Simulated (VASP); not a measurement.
Al4Co4H: relaxation of the atoms with PBEsol

System: Al4Co4H, a slab with vacuum.

```xyz
9
Lattice="2.8226 0.0000 0.0000 0.0000 3.9917 0.0000 0.0000 0.0000 24.9876" Properties=species:S:1:pos:R:3 pbc="T T T"
Al    0.0000    1.9959    8.5000
Al    0.0000    0.0000   10.4959
Al    0.0000    1.9959   12.4904
Al    0.0000    0.0000   14.5852
Co    1.4113    0.0000    8.5000
Co    1.4113    1.9959   10.4959
Co    1.4113    0.0000   12.4734
Co    1.4113    1.9959   14.3997
H     0.0000    0.0000   16.1052
```

```json
{
  "Program": "VASP 6.6.1",
  "Task": "relaxation of the atoms",
  "Functional": "PBEsol",
  "Potentials or basis": "VASP PAW PBE potentials, release 64 (Al, Co, H)",
  "Cutoff": "520 eV",
  "k mesh": "10 × 7 × 1",
  "Occupations": "gaussian, width 0.1 eV",
  "Spin": "no spin polarisation",
  "Dipole correction": "yes",
  "Atoms held fixed (from 0)": "[0, 4, 1, 5]",
  "Further INCAR settings": "ALGO = Normal; EDIFF = 1e-06; IBRION = 2; EDIFFG = -0.03; NSW = 90"
}
```

| Quantity | Value |
| --- | --- |
| Energy gained by relaxing | 11.5 meV/atom |
| Ionic steps | 13 |
| Band gap on the k mesh | zero (an odd number of electrons rules out a gap without spin polarisation) |

Step by step:
| step | energy change (eV) | largest force on free atoms (eV/Å) | pressure (GPa) |
| --- | --- | --- | --- |
| 1 | 0.0000 | 1.6812 | -0.56 |
| 2 | -0.0887 | 0.5078 | -0.79 |
| 3 | -0.0967 | 0.1228 | -0.77 |
| 4 | -0.0967 | 0.1180 | -0.75 |
| 5 | -0.0980 | 0.1012 | -0.74 |
| 6 | -0.1008 | 0.0865 | -0.71 |
| 7 | -0.1012 | 0.1497 | -0.62 |
| 8 | -0.1019 | 0.1008 | -0.66 |
| 9 | -0.1028 | 0.0780 | -0.67 |
| 10 | -0.1028 | 0.0791 | -0.64 |
| 11 | -0.1031 | 0.0478 | -0.71 |
| 12 | -0.1031 | 0.0345 | -0.70 |
| 13 | -0.1034 | 0.0289 | -0.72 |

Final structure:
```
Al Co H
1.0
     2.82259    0.00000    0.00000
     0.00000    3.99174    0.00000
     0.00000    0.00000   24.98761
Al Co H
4 4 1
Direct
  0.00000 0.50000 0.34017
  0.00000 0.00000 0.42004
  0.00000 0.50000 0.49904
  0.00000 0.00000 0.58278
  0.50000 0.00000 0.34017
  0.50000 0.50000 0.42004
  0.50000 0.00000 0.50001
  0.50000 0.50000 0.57386
  0.00000 0.00000 0.64845
```

Levels at points of the mesh, in eV from the Fermi level:
```tsv
k point	band 22	band 23	band 24	band 25	band 26	band 27
(0.00, 0.00, 0.00)	-0.43	-0.42	-0.42	-0.32	-0.29	1.08
(0.50, 0.00, 0.00)	-0.03	-0.01	0.48	0.58	0.73	1.03
```

It took 13 min on 4 MPI ranks on Intel(R) Xeon(R) Platinum 8375C CPU @ 2.90GHz (Ice Lake), with other jobs on the host, peak memory 0.5 GiB a rank.

Caveat: the PAW data sets were made with another functional, which shifts forces and pressure a little; the run has no spin polarisation. Spin polarisation is off, so any magnetic state and its effect on volume and gap are missing.
